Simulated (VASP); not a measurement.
# Co (P6_3/mmc) in VASP: notebook

Runs on Co. Level: PBE. Tasks: single point.

All numbers are computed with VASP 6.6.1; they aren't measurements. Logs are shortened: lines on timing, memory, paths and dates and some standing lists are left out, and cuts for length are marked.

## 1. The cell of the first run

It takes space group P6_3/mmc (No. 194, hexagonal). The conventional cell has a = 2.491 Å, b = 2.491 Å, c = 4.013 Å, α = 90.00°, β = 90.00°, γ = 120.00°. Co (site symmetry -6m2) has 12 Co at 2.47 to 2.49 Å within 3.3 Å.

## 2. Single point, PBE (volume scaled by 1.04)

Input file INCAR:

```
SYSTEM = Co
PREC = Accurate
ENCUT = 520
EDIFF = 1E-6
ISMEAR = -1
SIGMA = 0.1
LREAL = .FALSE.
LASPH = .TRUE.
NELM = 80
ALGO = Normal
ISIF = 2
LWAVE = .FALSE.
LCHARG = .FALSE.
GGA = PE
NBANDS = 16
```

Input file KPOINTS:

```
regular mesh
0
G
  24 24 13
  0 0 0
```

Input file POSCAR:

```
Co
1.0
    2.4907448865      0.0000000000      0.0000000000
   -1.2453724432      2.1570483460      0.0000000000
    0.0000000000      0.0000000000      4.0128108288
Co
2
Direct
    0.3333333333      0.6666666667      0.2500000000
    0.6666666667      0.3333333333      0.7500000000
```

Potentials or basis: VASP PAW PBE potentials, release 64 (Co).

Command:

```
$ cat potpaw_PBE.64/Co/POTCAR > POTCAR
$ mpirun -np 1 vasp_std > vasp.out
```

OUTCAR:

```text
SYSTEM = Co
   PREC = Accurate
   ENCUT = 520
   EDIFF = 1E-6
   ISMEAR = -1
   LREAL = .FALSE.
   LASPH = .TRUE.
   NELM = 80
   ISIF = 2
   GGA = PE

 ion  position               nearest neighbor table
   1  0.333  0.667  0.250-   2 2.47   2 2.47   2 2.47   2 2.47   2 2.47   2 2.47
   2  0.667  0.333  0.750-   1 2.47   1 2.47   1 2.47   1 2.47   1 2.47   1 2.47

  LATTYP: Found a hexagonal cell.
 ALAT       =     2.4907448865
 C/A-ratio  =     1.6110886549

  Lattice vectors:

 A1 = (   2.4907448865,   0.0000000000,   0.0000000000)
 A2 = (  -1.2453724432,   2.1570483460,   0.0000000000)
 A3 = (   0.0000000000,   0.0000000000,   4.0128108288)

Analysis of symmetry for initial positions (statically):
=====================================================================
 Subroutine PRICEL returns:
 Original cell was already a primitive cell.

 Routine SETGRP: Setting up the symmetry group for a
 hexagonal supercell.

 Subroutine GETGRP returns: Found 24 space group operations
 (whereof 12 operations were pure point group operations)
 out of a pool of 24 trial point group operations.

The static configuration has the point symmetry D_3d.
 The point group associated with its full space group is D_6h.

Analysis of symmetry for dynamics (positions and initial velocities):
=====================================================================
 Subroutine PRICEL returns:
 Original cell was already a primitive cell.

 Routine SETGRP: Setting up the symmetry group for a
 hexagonal supercell.

 Subroutine GETGRP returns: Found 24 space group operations
 (whereof 12 operations were pure point group operations)
 out of a pool of 24 trial point group operations.

The dynamic configuration has the point symmetry D_3d.
 The point group associated with its full space group is D_6h.

 Subroutine INISYM returns: Found 24 space group operations
 (whereof 12 operations are pure point group operations),
 and found     1 'primitive' translations

----------------------------------------------------------------------------------------

                                     Primitive cell

  volume of cell :      21.5595

  direct lattice vectors                    reciprocal lattice vectors
     2.490744886  0.000000000  0.000000000     0.401486321  0.231798235  0.000000000
    -1.245372443  2.157048346  0.000000000     0.000000000  0.463596471  0.000000000
     0.000000000  0.000000000  4.012810829     0.000000000  0.000000000  0.249201879

  length of vectors
     2.490744886  2.490744886  4.012810829     0.463596471  0.463596471  0.249201879

  position of ions in fractional coordinates (direct lattice)
     0.333333333  0.666666667  0.250000000
     0.666666667  0.333333333  0.750000000

  ion indices of the primitive-cell ions
   primitive index   ion index
                 1           1
                 2           2

----------------------------------------------------------------------------------------

 KPOINTS: regular mesh

Automatic generation of k-mesh.
 Grid dimensions read from file:
 generate k-points for:   24   24   13

 Generating k-lattice:

  Cartesian coordinates                     Fractional coordinates (reciprocal lattice)
     0.016728597  0.009658260  0.000000000     0.041666667  0.000000000  0.000000000
     0.000000000  0.019316520  0.000000000     0.000000000  0.041666667  0.000000000
     0.000000000  0.000000000  0.019169375     0.000000000  0.000000000  0.076923077

  Length of vectors
     0.019316520  0.019316520  0.019169375

  Shift w.r.t. Gamma in fractional coordinates (k-lattice)
     0.000000000  0.000000000  0.000000000

 Subroutine IBZKPT returns following result:
 ===========================================

 Found    427 irreducible k-points:

 Following reciprocal coordinates:
            Coordinates               Weight
  0.000000  0.000000  0.000000      1.000000
  0.041667  0.000000  0.000000      6.000000
  0.083333  0.000000  0.000000      6.000000
  0.125000  0.000000  0.000000      6.000000
  0.166667  0.000000  0.000000      6.000000
  0.208333  0.000000  0.000000      6.000000
[... 16 lines left out ...]
  0.416667  0.041667  0.000000     12.000000
  0.458333  0.041667  0.000000     12.000000
 [... further k-points ...]
   k-points           NKPTS =    427   k-points in BZ     NKDIM =    427   number of bands    NBANDS=     16
   number of dos      NEDOS =    301   number of ions     NIONS =      2
   total plane-waves  NPLWV =  12000
   dimension x,y,z NGX =    20 NGY =   20 NGZ =   30
   dimension x,y,z NGXF=    40 NGYF=   40 NGZF=   60
   ions per type =               2
   NGX,Y,Z   is equivalent  to a cutoff of  13.35, 13.35, 12.43 a.u.
   NGXF,Y,Z  is equivalent  to a cutoff of  26.70, 26.70, 24.86 a.u.
 SYSTEM =  Co
   PREC   = accura    normal or accurate (medium, high low for compatibility)
   ISTART =      0    job   : 0-new  1-cont  2-samecut
   ICHARG =      2    charge: 1-file 2-atom 10-const
   ISPIN  =      1    spin polarized calculation?
   LNONCOLLINEAR =      F non collinear calculations
   LSORBIT =      F    spin-orbit coupling
   LASPH  =      T    aspherical Exc in radial PAW
   ENCUT  =  520.0 eV  38.22 Ry    6.18 a.u.   4.63  4.63  7.46*2*pi/ulx,y,z
   NELM   =     80;   NELMIN=  2; NELMDL= -5     # of ELM steps
   EDIFF  = 0.1E-05   stopping-criterion for ELM
   LREAL  =      F    real-space projection
   EDIFFG = 0.1E-04   stopping-criterion for IOM
   NSW    =      0    number of steps for IOM
   IBRION =     -1    ionic relax: 0-MD 1-quasi-New 2-CG
   NFREE  =      0    steps in history (QN), initial steepest desc. (CG)
   ISIF   =      2    stress and relaxation
   ISYM   =      2    0-nonsym 1-usesym 2-fastsym
   POTIM  = 0.5000    time-step for ionic-motion
   TEBEG  =    0.0;   TEEND  =   0.0 temperature during run
   PSTRESS=    0.0 pullay stress
   NELECT =      18.0000    total number of electrons
   NUPDOWN=      -1.0000    fix difference up-down
   EMIN   =  10.00;   EMAX   =-10.00  energy-range for DOS
   EFERMI =   0.00;   METHOD = LEGACY
   ISMEAR =    -1;   SIGMA  =   0.10  broadening in eV -4-tet -1-fermi 0-gaus
   EFERMI_NEDOS =   21; number of points for ismear=-14 and -15
   IALGO  =     38    algorithm
   IMIX   =      4    mixing-type and parameters
     AMIX     =   0.40;   BMIX     =  1.00
     AMIX_MAG =   1.60;   BMIX_MAG =  1.00
  volume/ion in A,a.u.               =      10.78        72.75
  Fermi-wavevector in a.u.,A,eV,Ry     =   1.541534  2.913077 32.331886  2.376327
  Thomas-Fermi vector in A             =   2.647466
   LORBIT       =      0    0 simple, 1 ext, 2 COOP (PROOUT), +10 PAW based schemes
   GGA     = PE    functional components
   LHFCALC =     F    Hartree Fock is set to
   AEXX    =    0.0000 exact exchange contribution
   IVDW    =     0    specifies the selected vdW correction
   LEPSILON=     F    determine dielectric tensor
   LRPA    =     F    only Hartree local field effects (RPA)
 non-spin polarized calculation
  energy-cutoff  :      520.00
  volume of cell :       21.56
 maximum number of plane-waves:       596
 NGX is ok and might be reduce to    20
   NGX =  9   NGY =  9   NGZ = 15

 number of electron      17.9999994 magnetization

 Free energy of the ion-electron system (eV)
  ---------------------------------------------------
  ext. energy  EPLUGINS =         0.00000000
  ---------------------------------------------------
  free energy    TOTEN  =       -13.70295129 eV

  energy without entropy =      -13.51352504  energy(sigma->0) =      -13.60823816

 E-fermi :  10.2480     XC(G=0): -13.4586

 val. band max:       10.2470909391   @ k =   0.1250   0.0833   0.4615
 cond. band min:      10.2484246758   @ k =   0.3333   0.3333   0.0769
 fundamental gap:      0.0013337367
 Fermi energy:        10.2479520924

 k-point     1 :       0.0000    0.0000    0.0000
  band No.  band energies     occupation
      1       1.3897      2.00000
      2       5.6230      2.00000
      3       8.4649      2.00000
      4       8.4867      2.00000
      5       8.4867      2.00000
      6       8.8293      2.00000
[... 8 lines left out ...]
     15      35.0702      0.00000
     16      35.0707      0.00000

 k-point     2 :       0.0417    0.0000    0.0000
  band No.  band energies     occupation
      1       1.4511      2.00000
      2       5.6625      2.00000
      3       8.3606      2.00000
      4       8.5167      2.00000
      5       8.5810      2.00000
      6       8.8130      2.00000
[... 8 lines left out ...]
     15      33.7658      0.00000
     16      34.1917      0.00000

 k-point     3 :       0.0833    0.0000    0.0000
  band No.  band energies     occupation
      1       1.6338      2.00000
      2       5.7768      2.00000
      3       8.2277      2.00000
      4       8.6054      2.00000
      5       8.6782      2.00000
      6       8.7762      2.00000
[... 8 lines left out ...]
     15      32.8373      0.00000
     16      32.9320      0.00000

 k-point     4 :       0.1250    0.0000    0.0000
  band No.  band energies     occupation
      1       1.9335      2.00000
      2       5.9524      2.00000
      3       8.0764      2.00000
      4       8.5283      2.00000
      5       8.6659      2.00000
      6       8.7491      2.00000
[... 8 lines left out ...]
     15      31.6959      0.00000
     16      32.3353      0.00000

 k-point     5 :       0.1667    0.0000    0.0000
  band No.  band energies     occupation
      1       2.3422      2.00000
      2       6.1636      2.00000
      3       7.9187      2.00000
      4       8.0902      2.00000
      5       8.5835      2.00000
      6       8.9154      2.00000
[... 8 lines left out ...]
     15      30.5227      0.00000
     16      31.9081      0.00000

 k-point     6 :       0.2083    0.0000    0.0000
  band No.  band energies     occupation
      1       2.8467      2.00000
      2       6.3675      2.00000
      3       7.6961      2.00000
      4       7.7788      2.00000
      5       8.5063      2.00000
      6       8.8031      2.00000
[... 8 lines left out ...]
     15      29.4277      0.00000
     16      31.4273      0.00000

 k-point     7 :       0.2500    0.0000    0.0000
  band No.  band energies     occupation
      1       3.4270      2.00000
      2       6.5055      2.00000
      3       7.3540      2.00000
      4       7.6893      2.00000
      5       8.4666      2.00000
      6       8.6899      2.00000
[... 8 lines left out ...]
     15      28.4238      0.00000
     16      30.4983      0.00000

 k-point     8 :       0.2917    0.0000    0.0000
  band No.  band energies     occupation
      1       4.0513      2.00000
      2       6.5356      2.00000
      3       7.0654      2.00000
      4       7.6681      2.00000
      5       8.4909      2.00000
      6       8.5827      2.00000
[... 8 lines left out ...]
     15      27.5252      0.00000
     16      28.9493      0.00000

 k-point     9 :       0.3333    0.0000    0.0000
  band No.  band energies     occupation
      1       4.6709      2.00000
      2       6.4770      2.00000
      3       6.8305      2.00000
      4       7.7038      2.00000
      5       8.4873      2.00000
      6       8.5775      2.00000
[... 8 lines left out ...]
     15      26.7487      0.00000
     16      27.4826      0.00000
[... 172 lines left out ...]
 k-point    19 :       0.2500    0.0417    0.0000
  band No.  band energies     occupation
      1       3.7762      2.00000
      2       6.5595      2.00000
      3       7.1955      2.00000
      4       7.6360      2.00000
      5       8.4749      2.00000
      6       8.5822      2.00000
[... 8 lines left out ...]
     15      27.2988      0.00000
     16      29.7382      0.00000

 k-point    20 :       0.2917    0.0417    0.0000
  band No.  band energies     occupation
      1       4.4039      2.00000
      2       6.5390      2.00000
      3       6.9391      2.00000
      4       7.6441      2.00000
      5       8.4883      2.00000
      6       8.5323      2.00000
[... 8 lines left out ...]
     15      26.5285      0.00000
     16      28.2338      0.00000

 k-point    21 :       0.3333    0.0417    0.0000
  band No.  band energies     occupation
      1       4.9950      2.00000
      2       6.4541      2.00000
      3       6.7348      2.00000
      4       7.7059      2.00000
      5       8.4103      2.00000
      6       8.6363      2.00000
[... 8 lines left out ...]
     15      25.8620      0.00000
     16      26.8140      0.00000

 k-point    22 :       0.3750    0.0417    0.0000
  band No.  band energies     occupation
      1       5.4788      2.00000
      2       6.3512      2.00000
      3       6.5823      2.00000
      4       7.8222      2.00000
      5       8.3510      2.00000
      6       8.5868      2.00000
[... 8 lines left out ...]
     15      25.3138      0.00000
     16      25.4967      0.00000

 k-point    23 :       0.4167    0.0417    0.0000
  band No.  band energies     occupation
      1       5.8089      2.00000
      2       6.2535      2.00000
      3       6.4810      2.00000
      4       7.9712      2.00000
      5       8.3116      2.00000
      6       8.5311      2.00000
[... 8 lines left out ...]
     15      24.3357      0.00000
     16      24.8659      0.00000

 k-point    24 :       0.4583    0.0417    0.0000
  band No.  band energies     occupation
      1       5.9947      2.00000
      2       6.1682      2.00000
      3       6.4305      2.00000
      4       8.0800      2.00000
      5       8.2921      2.00000
      6       8.5017      2.00000
[... 8 lines left out ...]
     15      23.5228      0.00000
     16      24.4789      0.00000

 [... further k-points ...]
[... 5 lines left out ...]
  --------------------------------------------------------------------------------------
  -------------------------------------------------------------------------------------
  Total       -1.2512427     -1.2512427     -1.2912819     -0.0000000      0.0000000      0.0000000
  in kB      -92.9853048    -92.9853048    -95.9607917     -0.0000000      0.0000000      0.0000000
  external PRESSURE =     -93.9771338 kB  Pullay stress =       0.0000000 kB

 VOLUME and BASIS-vectors are now :
 -----------------------------------------------------------------------------
  energy-cutoff  :      520.00
  volume of cell :       21.56
      direct lattice vectors                 reciprocal lattice vectors
     2.490744886  0.000000000  0.000000000     0.401486321  0.231798235  0.000000000
    -1.245372443  2.157048346  0.000000000     0.000000000  0.463596471  0.000000000
     0.000000000  0.000000000  4.012810829     0.000000000  0.000000000  0.249201879

 POSITION                                       TOTAL-FORCE (eV/Angst)
 -----------------------------------------------------------------------------------
     -0.00000      1.43803      1.00320         0.000000      0.000000      0.000000
      1.24537      0.71902      3.00961        -0.000000     -0.000000      0.000000
 -----------------------------------------------------------------------------------
    total drift:                               -0.000000      0.000000     -0.000000

  FREE ENERGIE OF THE ION-ELECTRON SYSTEM (eV)
  ---------------------------------------------------
  free  energy   TOTEN  =       -13.7029512854 eV

  energy  without entropy=      -13.5135250397  energy(sigma->0) =      -13.60823816
```

It took 51 s on 1 thread of Intel Xeon 6975P-C (Granite Rapids), shared host; peak memory 0.23 GiB.

Results:

* Free energy: -13.7030 eV
* Pressure: -9.4 GPa
* Band gap on the k mesh: zero (band 9 reaches 10.60 eV, above the bottom of band 10 at 9.16 eV)

Stress tensor (GPa, compression positive):
```
-9.30  0.00  0.00
 0.00 -9.30  0.00
 0.00  0.00 -9.60
```

Caveat: the run has no spin polarisation. Spin polarisation is off, so any magnetic state and its effect on volume and gap are missing.

(Part 1 of 2 ends here.)
